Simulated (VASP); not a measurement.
# Zn12HSe12 (a cell with a defect) in VASP: settings compared

The runs below take Zn12HSe12 (a cell with a defect) through single point, with PBEsol, r2SCAN.

All numbers are computed with VASP 6.6.1; they aren't measurements. Logs are shortened: lines on timing, memory, paths and dates and some standing lists are left out, and cuts for length are marked.

## Step 1: The cell of the first run

The cell holds a defect, 25 atoms: a = 7.967 Å, b = 7.967 Å, c = 11.950 Å, α = 60.00°, β = 60.00°, γ = 60.00°.

## Step 2: Single point, PBEsol, collinear spin

INCAR reads:

```
SYSTEM = Zn12HSe12
PREC     = Accurate       ! precision mode
ENCUT    = 400            ! plane-wave cutoff, eV
EDIFF    = 1E-6           ! SCF threshold, eV
ISMEAR   = -1             ! smearing method
SIGMA    = 0.05           ! smearing width, eV
LREAL    = .False.        ! projectors in reciprocal space
LASPH    = .True.         ! aspherical terms in the spheres
NELM     = 200            ! most SCF steps
ALGO     = Normal         ! electronic algorithm
ISIF     = 2              ! what is computed and relaxed
LWAVE    = .False.        ! write WAVECAR
LCHARG   = .True.         ! write CHGCAR
ISPIN    = 2              ! spin polarisation
MAGMOM   = 0 0 0.1 0.1 0 0 0.1 0 0 0 0.1 0 0.1 0 0 0.1 0.1 0 0.1 0.1 0 0 0 0 0.1 ! initial moments
LORBIT   = 11             ! projections on sites
GGA      = PS             ! functional
LELF     = .True.         ! ELF
LVHAR    = .True.       
NBANDS   = 130            ! bands
ISYM     = 0            
GGA_COMPAT= .False.
```

KPOINTS reads:

```
Automatic mesh
0
Gamma
  1 1 1
  0.25 0.25 0.25
```

POSCAR reads:

```
Zn12HSe12
1.0
    0.0000000000      5.6333730000      5.6333730000
    5.6333730000      0.0000000000      5.6333730000
    8.4500590000      8.4500590000      0.0000000000
Zn Se H
12 12 1
Direct
    0.9992540000      0.9996130000      0.9908890000
    0.0051710000      0.9927100000      0.6651160000
    0.4939480000      0.5047360000      0.3331350000
    0.9912420000      0.0278890000      0.3225020000
    0.5045780000      0.4987770000      0.9965890000
    0.4959660000      0.5017100000      0.6668300000
    0.9991740000      0.4815570000      0.0245110000
    0.5036430000      0.9957740000      0.3252880000
    0.0037040000      0.5052790000      0.6694370000
    0.5165280000      0.9910360000      0.9862600000
    0.0033160000      0.5023850000      0.3407350000
    0.5018020000      0.9972010000      0.6601010000
    0.1413250000      0.1046230000      0.0746220000
    0.1255780000      0.1264000000      0.7447120000
    0.6243080000      0.6209320000      0.4183980000
    0.1273640000      0.1238300000      0.4166210000
    0.6245920000      0.6192770000      0.0851160000
    0.6252770000      0.6217370000      0.7500960000
    0.1292710000      0.6259140000      0.0911710000
    0.6150980000      0.1267620000      0.4123440000
    0.1191810000      0.6163110000      0.7684240000
    0.6242100000      0.1208770000      0.0770190000
    0.1186390000      0.6399840000      0.4219250000
    0.6288220000      0.1237420000      0.7399310000
    0.9269990000      0.3338660000      0.2099260000
```

Potentials or basis: VASP PAW PBE potentials, release 64 (Zn, Se, H).

Started as:

```bash
$ cat potpaw_PBE.64/Zn/POTCAR potpaw_PBE.64/Se/POTCAR potpaw_PBE.64/H/POTCAR > POTCAR
$ mpirun -np 1 vasp_std > vasp.out
```

OUTCAR:

```text
SYSTEM = Zn12HSe12
   PREC = Accurate
   ENCUT = 400
   EDIFF = 1E-6
   ISMEAR = -1
   LREAL = .False.
   LASPH = .True.
   NELM = 200
   ISIF = 2
   ISPIN = 2
   LORBIT = 11
   GGA = PS
   ISYM = 0

 ion  position               nearest neighbor table
   1  0.999  1.000  0.991-  14 2.40  13 2.43  22 2.44  19 2.44
   2  0.005  0.993  0.665-  16 2.43  14 2.43  24 2.45  21 2.46
   3  0.494  0.505  0.333-  17 2.42  15 2.44  23 2.44  20 2.46
   4  0.991  0.028  0.323-  16 2.44  13 2.44  20 2.45  23 2.53
   5  0.505  0.499  0.997-  18 2.41  17 2.43  19 2.45  22 2.46
   6  0.496  0.502  0.667-  15 2.42  18 2.43  21 2.46  24 2.46
   7  0.999  0.482  0.025-  25 1.85  19 2.44  17 2.45  13 2.48  21 2.50
   8  0.504  0.996  0.325-  22 2.42  20 2.43  15 2.44  16 2.45
   9  0.004  0.505  0.669-  23 2.42  21 2.44  18 2.46  14 2.47
  10  0.517  0.991  0.986-  24 2.40  17 2.42  22 2.43  13 2.44
  11  0.003  0.502  0.341-  19 2.44  23 2.44  16 2.46  15 2.47
  12  0.502  0.997  0.660-  20 2.42  24 2.43  18 2.44  14 2.45
  13  0.141  0.105  0.075-   1 2.43   4 2.44  10 2.44   7 2.48
[... 9 lines left out ...]
  23  0.119  0.640  0.422-   9 2.42  11 2.44   3 2.44   4 2.53
  24  0.629  0.124  0.740-  10 2.40  12 2.43   2 2.45   6 2.46
  25  0.927  0.334  0.210-   7 1.85

IMPORTANT INFORMATION: All symmetrisations will be switched off!
NOSYMM: (Re-)initialisation of all symmetry stuff for point group C_1.

----------------------------------------------------------------------------------------

                                     Primitive cell

  volume of cell :     536.3234

  direct lattice vectors                    reciprocal lattice vectors
     0.000000000  5.633373000  5.633373000    -0.088756771  0.088756771  0.088756771
     5.633373000  0.000000000  5.633373000     0.088756771 -0.088756771  0.088756771
     8.450059000  8.450059000  0.000000000     0.059171184  0.059171184 -0.059171184

  length of vectors
     7.966792499  7.966792499 11.950188041     0.153731238  0.153731238  0.102487498

  position of ions in fractional coordinates (direct lattice)
     0.999254000  0.999613000  0.990889000
     0.005171000  0.992710000  0.665116000
     0.493948000  0.504736000  0.333135000
     0.991242000  0.027889000  0.322502000
     0.504578000  0.498777000  0.996589000
     0.495966000  0.501710000  0.666830000
[... 17 lines left out ...]
     0.628822000  0.123742000  0.739931000
     0.926999000  0.333866000  0.209926000

  ion indices of the primitive-cell ions
   primitive index   ion index
                 1           1
                 2           2
                 3           3
                 4           4
                 5           5
                 6           6
[... 17 lines left out ...]
                24          24
                25          25

----------------------------------------------------------------------------------------

[... 90 lines left out ...]

  energy without entropy =      -80.02276533  energy(sigma->0) =      -80.02309767

 E-fermi :   2.1195     XC(G=0):  -9.6431

 val. band max:        1.7622900761   @ k =   0.2500   0.2500   0.2500
 cond. band min:       2.4753909757   @ k =   0.2500   0.2500   0.2500
 fundamental gap:      0.7131008996
 Fermi energy:         2.1195480613

 spin component 1

 k-point     1 :       0.2500    0.2500    0.2500
  band No.  band energies     occupation
      1     -11.6411      1.00000
      2     -11.1022      1.00000
      3     -11.0521      1.00000
      4     -11.0208      1.00000
      5     -10.8967      1.00000
      6     -10.8628      1.00000
[... 112 lines left out ...]
    119       5.6913      0.00000
    120       5.7605      0.00000
 Fermi energy:         2.1195480613

 spin component 2

 k-point     1 :       0.2500    0.2500    0.2500
  band No.  band energies     occupation
      1     -11.6041      1.00000
      2     -11.0430      1.00000
      3     -11.0295      1.00000
      4     -11.0015      1.00000
      5     -10.8555      1.00000
      6     -10.8374      1.00000
[... 112 lines left out ...]
    119       5.7077      0.00000
    120       5.7903      0.00000
 [bands above 120 left out]

------------------------ aborting loop because EDIFF is reached ----------------------------------------

  FORCE on cell =-STRESS in cart. coord.  units (eV):
  Direction    XX          YY          ZZ          XY          YZ          ZX
  --------------------------------------------------------------------------------------
  -------------------------------------------------------------------------------------
  Total        6.5975516      5.9519278     -1.4387105     -9.4534104      1.2766671      0.2215464
  in kB       19.7090923     17.7803982     -4.2979092    -28.2404974      3.8138314      0.6618332
  external PRESSURE =      11.0638604 kB  Pullay stress =       0.0000000 kB

 VOLUME and BASIS-vectors are now :
 -----------------------------------------------------------------------------
  energy-cutoff  :      400.00
  volume of cell :      536.32
      direct lattice vectors                 reciprocal lattice vectors
     0.000000000  5.633373000  5.633373000    -0.088756771  0.088756771  0.088756771
     5.633373000  0.000000000  5.633373000     0.088756771 -0.088756771  0.088756771
     8.450059000  8.450059000  0.000000000     0.059171184  0.059171184 -0.059171184

 POSITION                                       TOTAL-FORCE (eV/Angst)
 -----------------------------------------------------------------------------------
     14.00426     14.00224     11.26036         0.004080     -0.008206      0.007977
     11.21258      5.64940      5.62144        -0.001514     -0.003730      0.000652
      5.65838      5.59760      5.62596        -0.000663      0.004233      0.007519
      2.88227      8.30920      5.74115        -0.013147      0.007894     -0.012636
     11.23103     11.26371      5.65227         0.003287      0.002592     -0.001823
      8.46107      8.42871      5.62028        -0.001557      0.001408     -0.000976
[... 17 lines left out ...]
      6.94955      9.79485      4.23947        -0.000308     -0.003951      0.001655
      3.65468      6.99602      7.10292         0.017172      0.006017     -0.005968
 -----------------------------------------------------------------------------------
    total drift:                                0.000745      0.001433      0.005063

  FREE ENERGIE OF THE ION-ELECTRON SYSTEM (eV)
  ---------------------------------------------------
  free  energy   TOTEN  =       -80.0234300073 eV

  energy  without entropy=      -80.0227653261  energy(sigma->0) =      -80.02309767

 total charge

# of ion       s       p       d       tot
------------------------------------------
    1        0.542   0.475   9.786  10.803
    2        0.538   0.463   9.786  10.787
    3        0.535   0.464   9.787  10.786
    4        0.529   0.463   9.783  10.774
    5        0.539   0.469   9.786  10.794
    6        0.536   0.460   9.786  10.781
[... 17 lines left out ...]
   24        1.433   2.439   0.032   3.903
   25        0.441   0.009   0.000   0.449
--------------------------------------------------
tot         24.113  34.770 117.804 176.686

 magnetization (x)

# of ion       s       p       d       tot
------------------------------------------
    1       -0.000   0.005   0.005   0.010
    2       -0.001   0.002   0.001   0.002
    3        0.001   0.000   0.001   0.002
    4       -0.003   0.000   0.021   0.018
    5       -0.001   0.002   0.003   0.003
    6       -0.000   0.000   0.000   0.000
[... 17 lines left out ...]
   24        0.000   0.008   0.000   0.009
   25        0.199   0.001   0.000   0.199
--------------------------------------------------
tot          0.218   0.303   0.082   0.603
```

Wall time 5.5 min (1 thread of Intel Xeon 8259CL, shared host); peak memory 0.69 GiB.

What came out:

```yaml
Free_energy: -80.0234 eV
Pressure: 1.1 GPa
Largest_force: 0.030 eV/Å
Net_moment: 1.00 μB per cell
Site_moments: Zn +0.01, +0.00, +0.02, +0.04 (each value once); Se +0.12, +0.01, +0.00, +0.02, +0.03, +0.06 (each value once); H +0.20 μB
Valence_electrons_inside_the_program's_atomic_spheres: Zn 10.80, 10.79, 10.77, 10.78, 10.81 (each value once); Se 3.89, 3.90, 3.88 (each value once); H 0.45
```

Forces in eV/Å, atoms in the order of the input:
```
Zn   0.004 -0.008  0.008
Zn  -0.002 -0.004  0.001
Zn  -0.001  0.004  0.008
Zn  -0.013  0.008 -0.013
Zn   0.003  0.003 -0.002
Zn  -0.002  0.001 -0.001
Zn  -0.011 -0.017  0.014
Zn  -0.004 -0.006  0.010
Zn   0.000  0.008  0.000
Zn   0.001 -0.012 -0.001
Zn   0.016  0.001  0.005
Zn  -0.009 -0.006  0.005
Se  -0.007  0.015 -0.006
Se  -0.005  0.005  0.000
Se  -0.012  0.009 -0.003
Se   0.005 -0.006 -0.006
Se   0.018 -0.021 -0.013
Se  -0.004 -0.005  0.002
Se  -0.015  0.014  0.013
Se   0.001  0.005  0.005
Se   0.004  0.016 -0.008
Se   0.009  0.009 -0.013
Se   0.007 -0.015  0.000
Se   0.000 -0.004  0.002
H    0.017  0.006 -0.006
```

Levels at points of the mesh, in eV from the Fermi level:
Spin up:
```csv
k point,band 105,band 106,band 107,band 108,band 109,band 110,band 111,band 112,band 113,band 114
"(0.25, 0.25, 0.25)",-1.47,-1.09,-0.64,-0.60,-0.36,1.88,2.63,2.69,2.78,2.93
```
Spin down:
```csv
k point,band 106,band 107,band 108,band 109,band 110,band 111
"(0.25, 0.25, 0.25)",-1.06,-0.61,-0.58,0.36,1.91,2.65
```

Caveat: the k points lie up to 0.97 Å⁻¹ apart, too coarse for converged energies, forces and pressures; the PAW data sets were made with another functional, which shifts forces and pressure a little.

## Step 3: Single point, r2SCAN, collinear spin

POSCAR is that of step 2.

INCAR.step1 reads:

```
SYSTEM = Zn12HSe12
PREC     = Accurate       ! precision mode
ENCUT    = 440            ! plane-wave cutoff, eV
ISMEAR   = -1             ! smearing method
SIGMA    = 0.05           ! smearing width, eV
LREAL    = .False.        ! projectors in reciprocal space
LASPH    = .True.         ! aspherical terms in the spheres
NELM     = 200            ! most SCF steps
ISPIN    = 2              ! spin polarisation
MAGMOM   = 0 0 0.1 0.1 0 0 0.1 0 0 0 0.1 0 0.1 0 0 0.1 0.1 0 0.1 0.1 0 0 0 0 0.1 ! initial moments
NBANDS   = 130            ! bands
ISYM     = 0            
GGA      = PE             ! functional
ALGO     = Normal         ! electronic algorithm
EDIFF    = 1E-5           ! SCF threshold, eV
LWAVE    = .True.         ! write WAVECAR
LCHARG   = .False.        ! write CHGCAR
GGA_COMPAT= .False.
```

INCAR.step2 reads:

```
SYSTEM = Zn12HSe12
PREC     = Accurate       ! precision mode
ENCUT    = 440            ! plane-wave cutoff, eV
EDIFF    = 1E-6           ! SCF threshold, eV
ISMEAR   = -1             ! smearing method
SIGMA    = 0.05           ! smearing width, eV
LREAL    = .False.        ! projectors in reciprocal space
LASPH    = .True.         ! aspherical terms in the spheres
NELM     = 200            ! most SCF steps
ALGO     = Normal         ! electronic algorithm
ISIF     = 2              ! what is computed and relaxed
LWAVE    = .False.        ! write WAVECAR
LCHARG   = .False.        ! write CHGCAR
ISPIN    = 2              ! spin polarisation
MAGMOM   = 0 0 0.1 0.1 0 0 0.1 0 0 0 0.1 0 0.1 0 0 0.1 0.1 0 0.1 0.1 0 0 0 0 0.1 ! initial moments
LORBIT   = 11             ! projections on sites
METAGGA  = R2SCAN         ! meta-GGA
LMIXTAU  = .True.       
NBANDS   = 130            ! bands
ISYM     = 0            
ISTART   = 1            
GGA_COMPAT= .False.
```

KPOINTS is that of step 2.

Potentials or basis: VASP PAW PBE potentials, release 64 (Zn, Se, H).

Started as:

```bash
$ cat potpaw_PBE.64/Zn/POTCAR potpaw_PBE.64/Se/POTCAR potpaw_PBE.64/H/POTCAR > POTCAR
$ cp INCAR.step1 INCAR
$ mpirun -np 1 vasp_std > vasp.out
$ cp INCAR.step2 INCAR
$ mpirun -np 1 vasp_std > vasp.out
```

Run time: 17 min. Hardware: 1 thread of Intel Xeon 8259CL, shared host; peak memory 0.94 GiB.

The run converged. Its results:

```yaml
Free_energy: -297.6545 eV
Pressure: 2.2 GPa
Largest_force: 0.111 eV/Å
Net_moment: 1.00 μB per cell
Site_moments: Zn +0.01, +0.00, +0.03 (each value once); Se +0.12, +0.01, +0.00, +0.02, +0.03, +0.06 (each value once); H +0.24 μB
Valence_electrons_inside_the_program's_atomic_spheres: Zn 10.79, 10.77, 10.76, 10.78 (each value once); Se 3.95, 3.97, 3.96 (each value once); H 0.47
```

Forces in eV/Å, atoms in the order of the input:
```
Zn   0.013 -0.004  0.000
Zn  -0.007  0.010 -0.002
Zn   0.025 -0.001 -0.015
Zn  -0.029  0.075 -0.063
Zn   0.012  0.016 -0.005
Zn   0.017  0.004 -0.013
Zn  -0.046 -0.062  0.080
Zn   0.018  0.003  0.001
Zn   0.016  0.013 -0.001
Zn   0.015  0.009  0.025
Zn   0.041  0.024  0.009
Zn  -0.001  0.005  0.004
Se   0.027 -0.019 -0.014
Se   0.001  0.002 -0.003
Se  -0.014  0.001  0.006
Se   0.004 -0.003 -0.002
Se  -0.006 -0.055 -0.013
Se  -0.011 -0.012  0.008
Se  -0.049 -0.018  0.002
Se  -0.020  0.015  0.014
Se  -0.035 -0.018  0.012
Se   0.008  0.010  0.002
Se  -0.019 -0.025 -0.019
Se   0.004  0.004 -0.007
H    0.037  0.026 -0.007
```

Stress tensor (GPa, compression positive):
```
 2.94 -2.58  0.06
-2.58  2.81  0.35
 0.06  0.35  0.82
```

Levels at points of the mesh, in eV from the Fermi level:
Spin up:
```
           k point  band 106  band 107  band 108  band 109  band 110  band 111  band 112  band 113
(0.25, 0.25, 0.25)     -1.23     -0.79     -0.73     -0.64      2.36      3.08      3.13      3.20
```
Spin down:
| k point | band 105 | band 106 | band 107 | band 108 | band 109 | band 110 | band 111 | band 112 |
| --- | --- | --- | --- | --- | --- | --- | --- | --- |
| (0.25, 0.25, 0.25) | -1.59 | -1.21 | -0.74 | -0.71 | 0.61 | 2.39 | 3.10 | 3.15 |

Caveat: the k points lie up to 0.97 Å⁻¹ apart, too coarse for converged energies, forces and pressures; the PAW data sets were made with another functional, which shifts forces and pressure a little.
